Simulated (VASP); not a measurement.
Input of a VASP 6.6.1 run:

Contents of INCAR:

```
PREC     = Accurate       # precision mode
ENCUT    = 500            # plane-wave cutoff, eV
EDIFF    = 1E-7           # SCF threshold, eV
ISMEAR   = -1             # smearing method
SIGMA    = 0.1            # smearing width, eV
LREAL    = False          # projectors in reciprocal space
LASPH    = True           # aspherical terms in the spheres
NELM     = 120            # most SCF steps
ALGO     = Normal         # electronic algorithm
ISIF     = 3              # what is computed and relaxed
LWAVE    = False          # write WAVECAR
LCHARG   = False          # write CHGCAR
GGA      = PS             # functional
IBRION   = 2              # ionic algorithm
NSW      = 100            # ionic steps
EDIFFG   = -0.002         # ionic threshold
GGA_COMPAT= False        
NELMIN   = 4
```

KPOINTS

```
regular mesh
0
Gamma
  10 10 10
```

The input POSCAR:

```
CdAu
1.0
    3.3200000000      0.0000000000      0.0000000000
    0.0000000000      3.3200000000      0.0000000000
    0.0000000000      0.0000000000      3.3200000000
Cd Au
1 1
Direct
    0.5000000000      0.5000000000      0.5000000000
    0.0000000000      0.0000000000      0.0000000000
```

Potentials or basis: VASP PAW PBE potentials, release 64 (Cd, Au).

Run with:

```console
$ cat potpaw_PBE.64/Cd/POTCAR potpaw_PBE.64/Au/POTCAR > POTCAR
$ mpirun -np 1 vasp_std > vasp.out
```

Q: What does it give for the relaxed cell?

A: a = 3.322 Å, b = 3.322 Å, c = 3.322 Å, α = 90.00°, β = 90.00°, γ = 90.00°.

Q: Estimate the space group after relaxing (to 0.1 Å).

A: Pm-3m (No. 221).

Final structure:
```xyz
2
Lattice="3.3222 0.0000 0.0000 0.0000 3.3222 0.0000 0.0000 0.0000 3.3222" Properties=species:S:1:pos:R:3 pbc="T T T"
Cd    1.6611    1.6611    1.6611
Au    0.0000    0.0000    0.0000
```

Run time: the PBEsol cell relaxation behind this (2 atoms in its input) took 29 s of wall time on one MPI rank of Intel Xeon 8481C. The host was shared with other jobs.
